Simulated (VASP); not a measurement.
# GeSe (Pnma) in VASP: further runs, part 2 of 2

VASP 6.6.1. The steps go on from the part before.

## (3) Single point, PBE+D4

This run uses another cell than the first one, of 22.46 Å³/atom.

Contents of INCAR:

```
PREC = Accurate ; ENCUT = 500
EDIFF = 1E-6 ; ISMEAR = -1
SIGMA = 0.02 ; LREAL = F
LASPH = T ; NELM = 120
ALGO = Normal ; ISIF = 2
LWAVE = F ; LCHARG = F
GGA = PE ; IVDW = 13
NBANDS = 50 ; GGA_COMPAT = F
```

Contents of KPOINTS:

```
Automatic mesh
0
Gamma
  2 6 6
```

Contents of POSCAR:

```
GeSe
1.0
   10.8261538706      0.0000000000      0.0000000000
    0.0000000000      3.8684462662      0.0000000000
    0.0000000000      0.0000000000      4.2906782571
Ge Se
4 4
Direct
    0.1212946556      0.7500000000      0.8949646346
    0.6212946556      0.7500000000      0.6050353654
    0.3787053444      0.2500000000      0.3949646346
    0.8787053444      0.2500000000      0.1050353654
    0.8555970476      0.7500000000      0.5034563592
    0.3555970476      0.7500000000     -0.0034563592
    0.6444029524      0.2500000000      1.0034563592
    0.1444029524      0.2500000000      0.4965436408
```

Potentials or basis: VASP PAW PBE potentials, release 64 (Ge_d, Se).

Run with:

```bash
$ cat potpaw_PBE.64/Ge_d/POTCAR potpaw_PBE.64/Se/POTCAR > POTCAR
$ mpirun -np 1 vasp_std > vasp.out
```

Run time: 3.6 min. Hardware: 1 thread of Oxide Virtual Turin-like, shared host; peak memory 0.33 GiB.

It converged, with:

```
Free energy                : -37.0670 eV
Pressure                   : 0.0 GPa
Largest force              : 0.019 eV/Å
Band gap on the k mesh     : 0.48 eV (least direct gap 0.79 eV)
Dispersion energy per atom : -0.417 eV
```

Forces in eV/Å, atoms in the order of the input:
```
Ge  -0.014  0.000  0.013
Ge  -0.014  0.000 -0.013
Ge   0.014  0.000  0.013
Ge   0.014  0.000 -0.013
Se   0.010  0.000  0.011
Se   0.010  0.000 -0.011
Se  -0.010  0.000  0.011
Se  -0.010  0.000 -0.011
```

Levels at points of the mesh, in eV from the valence-band top:
```tsv
k point	band 37	band 38	band 39	band 40	band 41	band 42	band 43	band 44
(0.00, 0.00, 0.00)	-1.54	-1.28	-0.88	-0.32	0.48	2.70	2.70	2.70
(0.50, 0.00, 0.00)	-1.88	-1.88	-0.52	-0.52	2.34	2.34	2.40	2.40
(0.00, 0.50, 0.00)	-1.34	-1.34	-1.22	-1.22	1.07	1.07	1.15	1.15
(0.50, 0.50, 0.00)	-1.51	-1.51	-1.51	-1.51	1.44	1.44	1.44	1.44
(0.00, 0.00, 0.50)	-1.02	-1.02	-0.45	-0.45	1.14	1.14	1.79	1.79
(0.50, 0.00, 0.50)	-0.61	-0.61	-0.59	-0.59	1.17	1.17	1.87	1.87
(0.00, 0.50, 0.50)	-2.41	-2.41	-1.69	-1.69	2.80	2.80	3.25	3.25
(0.50, 0.50, 0.50)	-1.64	-1.64	-1.64	-1.64	2.44	2.44	2.44	2.44
```

A k mesh can miss the band edges.

## (4) Single point, PBE+D3(BJ)

This run uses another cell than the first one, of 23.59 Å³/atom.

Contents of INCAR:

```
  PREC = Accurate
  ENCUT = 500
  EDIFF = 1E-6
  ISMEAR = -1
  SIGMA = 0.02
  LREAL = False
  LASPH = True
  NELM = 120
  ALGO = Normal
  ISIF = 2
  LWAVE = False
  LCHARG = False
  GGA = PE
  IVDW = 12
  NBANDS = 50
  GGA_COMPAT = False
```

KPOINTS is that of step 3.

Contents of POSCAR:

```
GeSe
1.0
   11.0031142427      0.0000000000      0.0000000000
    0.0000000000      3.8828187102      0.0000000000
    0.0000000000      0.0000000000      4.4165994187
Ge Se
4 4
Direct
    0.1244977450      0.7500000000      0.8882318259
    0.6244977450      0.7500000000      0.6117681741
    0.3755022550      0.2500000000      0.3882318259
    0.8755022550      0.2500000000      0.1117681741
    0.8546979276      0.7500000000      0.5007117930
    0.3546979276      0.7500000000     -0.0007117930
    0.6453020724      0.2500000000      1.0007117930
    0.1453020724      0.2500000000      0.4992882070
```

Potentials or basis: VASP PAW PBE potentials, release 64 (Ge_d, Se).

Run with:

```bash
$ cat potpaw_PBE.64/Ge_d/POTCAR potpaw_PBE.64/Se/POTCAR > POTCAR
$ mpirun -np 1 vasp_std > vasp.out
```

OUTCAR:

```text
PREC = Accurate
   ENCUT = 500
   EDIFF = 1E-6
   ISMEAR = -1
   LREAL = False
   LASPH = True
   NELM = 120
   ISIF = 2
   GGA = PE
   IVDW = 12
 IVDW          = 12

 ion  position               nearest neighbor table
   1  0.124  0.750  0.888-   6 2.58   8 2.60   8 2.60
   2  0.624  0.750  0.612-   5 2.58   7 2.60   7 2.60
   3  0.376  0.250  0.388-   8 2.58   6 2.60   6 2.60
   4  0.876  0.250  0.112-   7 2.58   5 2.60   5 2.60
   5  0.855  0.750  0.501-   2 2.58   4 2.60   4 2.60
   6  0.355  0.750  0.999-   1 2.58   3 2.60   3 2.60
   7  0.645  0.250  0.001-   4 2.58   2 2.60   2 2.60
   8  0.145  0.250  0.499-   3 2.58   1 2.60   1 2.60

  LATTYP: Found a simple orthorhombic cell.
 ALAT       =     3.8828187102
 B/A-ratio  =     1.1374724777
 C/A-ratio  =     2.8337955140

  Lattice vectors:

 A1 = (   0.0000000000,   3.8828187102,   0.0000000000)
 A2 = (   0.0000000000,   0.0000000000,   4.4165994187)
 A3 = (  11.0031142427,   0.0000000000,   0.0000000000)

Analysis of symmetry for initial positions (statically):
=====================================================================
 Subroutine PRICEL returns:
 Original cell was already a primitive cell.
[... 193 lines left out ...]
      2     -20.4578      2.00000
      3     -20.4567      2.00000
      4     -20.4557      2.00000
      5     -20.4553      2.00000
      6     -20.4552      2.00000
[... 1261 lines left out ...]
     49       9.7258      0.00000
     50       9.7258      0.00000

 [... further k-points ...]

------------------------ aborting loop because EDIFF is reached ----------------------------------------

 Edisp (eV)   -2.86008

 E8    (eV) :    -1.2294

  FORCE on cell =-STRESS in cart. coord.  units (eV):
  Direction    XX          YY          ZZ          XY          YZ          ZX
  --------------------------------------------------------------------------------------
  -------------------------------------------------------------------------------------
  Total       0.05275     0.01058    -0.01726     0.00000     0.00000     0.00000
  in kB       0.44794     0.08985    -0.14652     0.00000     0.00000     0.00000
  external pressure =        0.13 kB  Pullay stress =        0.00 kB

 VOLUME and BASIS-vectors are now :
 -----------------------------------------------------------------------------
  energy-cutoff  :      500.00
  volume of cell :      188.69
      direct lattice vectors                 reciprocal lattice vectors
    11.003114243  0.000000000  0.000000000     0.090883361  0.000000000  0.000000000
     0.000000000  3.882818710  0.000000000     0.000000000  0.257544860  0.000000000
     0.000000000  0.000000000  4.416599419     0.000000000  0.000000000  0.226418542

 POSITION                                       TOTAL-FORCE (eV/Angst)
 -----------------------------------------------------------------------------------
      1.36986      2.91211      3.92296        -0.015539     -0.000000      0.012532
      6.87142      2.91211      2.70193        -0.015539      0.000000     -0.012532
      4.13169      0.97070      1.71466         0.015539      0.000000      0.012532
      9.63325      0.97070      0.49364         0.015539      0.000000     -0.012532
      9.40434      2.91211      2.21144         0.010635      0.000000      0.009434
      3.90278      2.91211      4.41346         0.010635      0.000000     -0.009434
      7.10033      0.97070      0.00314        -0.010635      0.000000      0.009434
      1.59878      0.97070      2.20516        -0.010635      0.000000     -0.009434
 -----------------------------------------------------------------------------------
    total drift:                               -0.000000      0.000000      0.000000

  FREE ENERGIE OF THE ION-ELECTRON SYSTEM (eV)
  ---------------------------------------------------
  free  energy   TOTEN  =       -36.6921081397 eV

  energy  without entropy=      -36.6921081391  energy(sigma->0) =      -36.69210814
```

Run time: 3.4 min. Hardware: 1 thread of Oxide Virtual Turin-like, shared host; peak memory 0.35 GiB.

Results:

```
Free energy                : -36.6921 eV
Pressure                   : 0.0 GPa
Largest force              : 0.020 eV/Å
Band gap on the k mesh     : 0.71 eV (least direct gap 0.91 eV)
Dispersion energy per atom : -0.358 eV
```

Forces on the atoms (eV/Å):
```
Ge  -0.016  0.000  0.013
Ge  -0.016  0.000 -0.013
Ge   0.016  0.000  0.013
Ge   0.016  0.000 -0.013
Se   0.011  0.000  0.009
Se   0.011  0.000 -0.009
Se  -0.011  0.000  0.009
Se  -0.011  0.000 -0.009
```

## (5) Overview

| task | level | cell | gap on the mesh (eV) | pressure (GPa) | largest force (eV/Å) |
| --- | --- | --- | --- | --- | --- |
| relaxation of cell and atoms | PBE+D3(BJ) | relaxed from a = 10.790, b = 3.820, c = 4.380 Å, 8 atoms, atomic positions A | 0.69 | 0.0 | - |
| single point | PBE+D4 | a = 10.826, b = 3.868, c = 4.291 Å, 8 atoms, atomic positions B | 0.48 | 0.0 | 0.02 |
| single point | PBE+D3(BJ) | a = 11.003, b = 3.883, c = 4.417 Å, 8 atoms, atomic positions C | 0.71 | 0.0 | 0.02 |

Alike in all rows: potentials or basis VASP PAW PBE potentials, release 64 (Ge_d, Se); no spin polarisation; k mesh 2 × 6 × 6; cutoff (eV) 500; smearing fermi-dirac 0.02 eV.

Absolute energies hang on the potentials; compare differences alone.
